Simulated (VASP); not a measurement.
# SiNi (P2_13) in VASP: a series of runs, part 2 of 2

VASP 6.6.1. Earlier steps stand in the parts before.

**3. Single point, r2SCAN (atoms displaced along a vibrational mode)**

Input file POSCAR:

```
SiNi
1.0
    4.4648149096      0.0000000000      0.0000000000
    0.0000000000      4.4648149096      0.0000000000
    0.0000000000      0.0000000000      4.4648149096
Si Ni
4 4
Direct
    0.8352830529      0.8352830529      0.8352830529
    0.6647169471      0.1647169471      0.3352830529
    0.3352830529      0.6647169471      0.1647169471
    0.1647169471      0.3352830529      0.6647169471
    0.1492962256      0.1492962256      0.1492962256
    0.3507037744      0.8507037744      0.6492962256
    0.6492962256      0.3507037744      0.8507037744
    0.8507037744      0.6492962256      0.3507037744
```

Input file INCAR.step1:

```
SYSTEM = SiNi
PREC     = Accurate       ! precision mode
ENCUT    = 520            ! plane-wave cutoff, eV
ISMEAR   = 0              ! smearing method
SIGMA    = 0.15           ! smearing width, eV
LREAL    = .False.        ! projectors in reciprocal space
LASPH    = .True.         ! aspherical terms in the spheres
NELM     = 80             ! most SCF steps
NBANDS   = 38             ! bands
GGA      = PE             ! functional
ALGO     = Normal         ! electronic algorithm
EDIFF    = 1E-4           ! SCF threshold, eV
LWAVE    = .True.         ! write WAVECAR
LCHARG   = .False.        ! write CHGCAR
```

Input file INCAR.step2:

```
SYSTEM = SiNi
PREC     = Accurate       ! precision mode
ENCUT    = 520            ! plane-wave cutoff, eV
EDIFF    = 1E-7           ! SCF threshold, eV
ISMEAR   = 0              ! smearing method
SIGMA    = 0.15           ! smearing width, eV
LREAL    = .False.        ! projectors in reciprocal space
LASPH    = .True.         ! aspherical terms in the spheres
NELM     = 80             ! most SCF steps
ALGO     = Normal         ! electronic algorithm
ISIF     = 2              ! what is computed and relaxed
LWAVE    = .False.        ! write WAVECAR
LCHARG   = .False.        ! write CHGCAR
METAGGA  = R2SCAN         ! meta-GGA
LMIXTAU  = .True.       
NBANDS   = 38             ! bands
ISTART   = 1
```

Input file KPOINTS:

```
regular mesh
0
Gamma
  10 10 10
  0 0 0
```

Potentials or basis: VASP PAW PBE potentials, release 64 (Si, Ni).

Run with:

```
$ cat potpaw_PBE.64/Si/POTCAR potpaw_PBE.64/Ni/POTCAR > POTCAR
$ cp INCAR.step1 INCAR
$ mpirun -np 1 vasp_std > vasp.out
$ cp INCAR.step2 INCAR
$ mpirun -np 1 vasp_std > vasp.out
```

OUTCAR:

```text
SYSTEM = SiNi
   PREC = Accurate
   ENCUT = 520
   EDIFF = 1E-7
   ISMEAR = 0
   LREAL = .False.
   LASPH = .True.
   NELM = 80
   ISIF = 2
   METAGGA = R2SCAN
   ISTART = 1

 ion  position               nearest neighbor table
   1  0.835  0.835  0.835-   6 2.32   7 2.32   8 2.32   5 2.43   7 2.45   8 2.45   6 2.45   3 2.78
                             4 2.78   2 2.78   2 2.78   4 2.78   3 2.78
   2  0.665  0.165  0.335-   5 2.32   7 2.32   8 2.32   6 2.43   7 2.45   8 2.45   5 2.45   1 2.78
                             1 2.78   3 2.78   3 2.78   4 2.78   4 2.78
   3  0.335  0.665  0.165-   5 2.32   6 2.32   8 2.32   7 2.43   8 2.45   6 2.45   5 2.45   1 2.78
                             4 2.78   2 2.78   2 2.78   4 2.78   1 2.78
   4  0.165  0.335  0.665-   5 2.32   6 2.32   7 2.32   8 2.43   6 2.45   5 2.45   7 2.45   1 2.78
                             3 2.78   2 2.78   1 2.78   2 2.78   3 2.78
   5  0.149  0.149  0.149-   2 2.32   3 2.32   4 2.32   1 2.43   3 2.45   4 2.45   2 2.45   6 2.75
                             7 2.75   8 2.75   6 2.75   8 2.75   7 2.75
   6  0.351  0.851  0.649-   1 2.32   3 2.32   4 2.32   2 2.43   3 2.45   4 2.45   1 2.45   8 2.75
                             5 2.75   5 2.75   7 2.75   7 2.75   8 2.75
   7  0.649  0.351  0.851-   1 2.32   2 2.32   4 2.32   3 2.43   4 2.45   2 2.45   1 2.45   8 2.75
                             5 2.75   8 2.75   6 2.75   6 2.75   5 2.75
   8  0.851  0.649  0.351-   1 2.32   2 2.32   3 2.32   4 2.43   2 2.45   1 2.45   3 2.45   7 2.75
                             5 2.75   7 2.75   5 2.75   6 2.75   6 2.75

  LATTYP: Found a simple cubic cell.
 ALAT       =     4.4648149096

  Lattice vectors:

 A1 = (   4.4648149096,   0.0000000000,   0.0000000000)
 A2 = (   0.0000000000,   4.4648149096,   0.0000000000)
 A3 = (   0.0000000000,   0.0000000000,   4.4648149096)

Analysis of symmetry for initial positions (statically):
=====================================================================
 Subroutine PRICEL returns:
 Original cell was already a primitive cell.

 Routine SETGRP: Setting up the symmetry group for a
 simple cubic supercell.

 Subroutine GETGRP returns: Found 12 space group operations
 (whereof  3 operations were pure point group operations)
 out of a pool of 48 trial point group operations.

[... 159 lines left out ...]
 non-spin polarized calculation
 Gauss-broadening in eV      SIGMA  =   0.15
  energy-cutoff  :      520.00
  volume of cell :       89.00
 maximum number of plane-waves:      2440
 NGX is ok and might be reduce to    36

 number of electron      56.0000003 magnetization

 Free energy of the ion-electron system (eV)
  ---------------------------------------------------
  ext. energy  EPLUGINS =         0.00000000
  ---------------------------------------------------
  free energy    TOTEN  =       -85.68393888 eV

  energy without entropy =      -85.65725944  energy(sigma->0) =      -85.67059916

 E-fermi :  12.2961     XC(G=0): -13.7009

 val. band max:       12.2948118487   @ k =   0.4000   0.1000   0.0000
 cond. band min:      12.2984177495   @ k =   0.3000   0.2000   0.0000
 fundamental gap:      0.0036059008
 Fermi energy:        12.2961345282

 k-point     1 :       0.0000    0.0000    0.0000
  band No.  band energies     occupation
      1      -2.8912      2.00000
      2       2.9279      2.00000
      3       2.9279      2.00000
      4       2.9279      2.00000
      5       5.4390      2.00000
      6       5.4390      2.00000
[... 973 lines left out ...]
     37      18.7037      0.00000
     38      19.3541      0.00000

 [... further k-points ...]

------------------------ aborting loop because EDIFF is reached ----------------------------------------

  FORCE on cell =-STRESS in cart. coord.  units (eV):
  Direction    XX          YY          ZZ          XY          YZ          ZX
  --------------------------------------------------------------------------------------
  -------------------------------------------------------------------------------------
  Total        0.8051987      0.8051987      0.8051987      0.0000000     -0.0000000     -0.0000000
  in kB       14.4945010     14.4945010     14.4945010      0.0000000     -0.0000000     -0.0000000
  external PRESSURE =      14.4945010 kB  Pullay stress =       0.0000000 kB

 VOLUME and BASIS-vectors are now :
 -----------------------------------------------------------------------------
  energy-cutoff  :      520.00
  volume of cell :       89.00
      direct lattice vectors                 reciprocal lattice vectors
     4.464814910  0.000000000  0.000000000     0.223973450  0.000000000  0.000000000
     0.000000000  4.464814910  0.000000000     0.000000000  0.223973450  0.000000000
     0.000000000  0.000000000  4.464814910     0.000000000  0.000000000  0.223973450

 POSITION                                       TOTAL-FORCE (eV/Angst)
 -----------------------------------------------------------------------------------
      3.72938      3.72938      3.72938         0.596337      0.596337      0.596337
      2.96784      0.73543      1.49698        -0.596337     -0.596337      0.596337
      1.49698      2.96784      0.73543         0.596337     -0.596337     -0.596337
      0.73543      1.49698      2.96784        -0.596337      0.596337     -0.596337
      0.66658      0.66658      0.66658         0.001528      0.001528      0.001528
      1.56583      3.79823      2.89899        -0.001528     -0.001528      0.001528
      2.89899      1.56583      3.79823         0.001528     -0.001528     -0.001528
      3.79823      2.89899      1.56583        -0.001528      0.001528     -0.001528
 -----------------------------------------------------------------------------------
    total drift:                                0.000000      0.000000      0.000000

  FREE ENERGIE OF THE ION-ELECTRON SYSTEM (eV)
  ---------------------------------------------------
  free  energy   TOTEN  =       -85.6839388784 eV

  energy  without entropy=      -85.6572594385  energy(sigma->0) =      -85.67059916
```

OUTCAR.step1:

```text
SYSTEM = SiNi
   PREC = Accurate
   ENCUT = 520
   ISMEAR = 0
   LREAL = .False.
   LASPH = .True.
   NELM = 80
[... 1238 lines left out ...]
      1.56583      3.79823      2.89899        -0.026096     -0.026096      0.026096
      2.89899      1.56583      3.79823         0.026096     -0.026096     -0.026096
      3.79823      2.89899      1.56583        -0.026096      0.026096     -0.026096
 -----------------------------------------------------------------------------------
    total drift:                                0.000000      0.000000      0.000000

  FREE ENERGIE OF THE ION-ELECTRON SYSTEM (eV)
  ---------------------------------------------------
  free  energy   TOTEN  =       -46.5962268636 eV

  energy  without entropy=      -46.5675076147  energy(sigma->0) =      -46.58186724
```

Wall time 11 min (1 thread of AMD EPYC 7R13, shared host); peak memory 0.34 GiB.

What came out:

```
Free energy            : -85.6839 eV
Pressure               : 1.4 GPa
Largest force          : 1.033 eV/Å
Band gap on the k mesh : zero (bands 28 and 29 overlap by 1.39 eV)
```

Forces on the atoms (eV/Å):
```
Si   0.596  0.596  0.596
Si  -0.596 -0.596  0.596
Si   0.596 -0.596 -0.596
Si  -0.596  0.596 -0.596
Ni   0.002  0.002  0.002
Ni  -0.002 -0.002  0.002
Ni   0.002 -0.002 -0.002
Ni  -0.002  0.002 -0.002
```

Caveat: the cell differs from its parent crystal (atoms displaced along a vibrational mode); the PAW data sets were made with another functional, which shifts forces and pressure a little. Spin polarisation is off, so any magnetic state and its effect on volume and gap are missing.
